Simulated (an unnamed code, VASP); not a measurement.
MoS2 in VASP and in the unnamed code

```
Mo S
1.0
     3.18387    0.00000    0.00000
    -1.59194    2.75731    0.00000
     0.00000    0.00000   30.57252
Mo S
1 2
Direct
  0.33333 0.66667 0.29438
  0.66667 0.33333 0.34516
  0.66667 0.33333 0.24360
```

Alike in both runs: task single point; functional r2SCAN; k mesh 12 × 12 × 1; no spin polarisation.

```csv
,VASP,unnamed code
version,VASP 6.6.1,unnamed code
potentials or method,"VASP PAW PBE potentials, release 64 (Mo_sv, S)","plane waves, PAW"
plane-wave cutoff (eV),520,500
occupations,"gaussian, width 0.01 eV",fixed
valence electrons in the cell,26,26
```

The unnamed code gave:

* gap on the k mesh at the Fermi level (eV): 1.67

**Question.** Which values does VASP return?

**Answer.** gap on the k mesh at the Fermi level (eV): 1.69.

VASP's potentials were made for PBE, not for r2SCAN.

Time and hardware:

|  | VASP | unnamed code |
| --- | --- | --- |
| wall time | not given | 9.8 s |
| run on | 1 core | 2 threads |
| processor | AMD EPYC 7R43 (Zen 3) | AMD EPYC 7R13 (Zen 3) |
| launch command | `mpirun -np 1 vasp_std > vasp.out` | `dft run input.yaml --threads 2 --pin off --max-ram 20275MiB --backend cpu --events-out ev --progress --plain --runs-dir out` |

Each run was timed once on a host shared with other jobs, which can slow it. A time includes anything else that the run computed. The unnamed code was a development build.
